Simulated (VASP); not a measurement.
## Cd2TeO: single point with PBE

Crystal: Cd2TeO.

```xyz
4
Lattice="4.2051 0.0000 0.0000 0.0000 4.2051 0.0000 0.0000 0.0000 5.4007" Properties=species:S:1:pos:R:3 pbc="T T T"
O     0.0000    0.0000    0.0000
Cd    0.0000    2.1026    4.5360
Cd    2.1026    0.0000    0.8647
Te    2.1026    2.1026    2.7004
```

```json
{
 "Program": "VASP 6.6.1",
 "Task": "single point",
 "Functional": "PBE",
 "Potentials or basis": "VASP PAW PBE potentials, release 64 (O, Cd, Te)",
 "Cutoff": "600 eV",
 "k mesh": "4 × 4 × 4",
 "Occupations": "fermi-dirac, width 0.02 eV",
 "Spin": "no spin polarisation",
 "Dipole correction": "no",
 "Further INCAR settings": "ALGO = Normal; EDIFF = 1e-06; NBANDS = 26"
}
```

- Pressure: 2.4 GPa
- Largest force: 0.108 eV/Å
- Band gap on the k mesh: zero (bands 18 and 19 overlap by 0.16 eV)

Forces in eV/Å, atoms in the order of the input:
```
O    0.000  0.000  0.000
Cd   0.000  0.000 -0.108
Cd   0.000  0.000  0.108
Te   0.000  0.000  0.000
```

Stress tensor (GPa, compression positive):
```
2.63 0.00 0.00
0.00 2.63 0.00
0.00 0.00 2.08
```

Levels at points of the mesh, in eV from the Fermi level:
```
           k point  band 16  band 17  band 18  band 19  band 20  band 21
(0.00, 0.00, 0.00)    -1.03    -0.67    -0.16    -0.16     3.52     3.89
(0.50, 0.00, 0.00)    -2.17    -2.02    -0.18     2.35     2.65     4.43
(0.50, 0.50, 0.00)    -1.81    -1.81    -1.39     1.91     3.17     4.05
(0.00, 0.00, 0.50)    -1.94    -0.28    -0.28     2.57     3.46     4.28
(0.50, 0.00, 0.50)    -1.20    -1.14     0.00     0.42     4.00     4.98
(0.50, 0.50, 0.50)    -2.50    -2.42    -2.42     3.29     3.29     4.49
```

It took 51 s on 1 thread of Intel Xeon 8481C (shared host), peak memory 0.27 GiB.

Caveat: the k points lie up to 0.37 Å⁻¹ apart; semilocal functionals underestimate gaps, and a narrow one can read as zero; spin-orbit coupling is left out, which moves the levels of the heavy elements.
